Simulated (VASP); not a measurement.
Here is a VASP 6.6.1 calculation.

Contents of INCAR:

```
SYSTEM = RbPd
ALGO = Normal
EDIFF = 1E-6
ENCUT = 500
GGA = PE
GGA_COMPAT = .False.
ISIF = 2
ISMEAR = 0
LASPH = .True.
LCHARG = .False.
LREAL = .False.
LWAVE = .False.
NBANDS = 27
NELM = 120
PREC = Accurate
SIGMA = 0.1
```

KPOINTS

```
k-points
0
Gamma
  4 4 4
  0 0 0
```

File POSCAR:

```
RbPd
1.0
    5.1369100309      0.0000000000     -0.7322573696
    0.0000000000      4.7480253712      0.0000000000
   -1.6559229007      0.0000000000      6.0614265428
Rb Pd
2 2
Direct
    0.1430065143      0.2500000000      0.7899346667
    0.8569934857      0.7500000000      0.2100653333
    0.4588966312      0.2500000000      0.4147399067
    0.5411033688      0.7500000000      0.5852600933
```

Potentials or basis: VASP PAW PBE potentials, release 64 (Rb_sv, Pd).

The run is started by

```bash
$ cat potpaw_PBE.64/Rb_sv/POTCAR potpaw_PBE.64/Pd/POTCAR > POTCAR
$ mpirun -np 1 vasp_std > vasp.out
```

**Question.** Predict the largest force.

**Answer.** 0.016 eV/Å.

**Question.** What does it give for the pressure?

**Answer.** 0.1 GPa.

Stress tensor (GPa, compression positive):
```
 0.30  0.00 -0.19
 0.00  0.17  0.00
-0.19  0.00 -0.06
```

Cost: the PBE single point behind this (4 atoms in its input) took 46 s (wall time) on one MPI rank of Intel Xeon 6975P-C (Granite Rapids). The host was shared, so the time is rough.
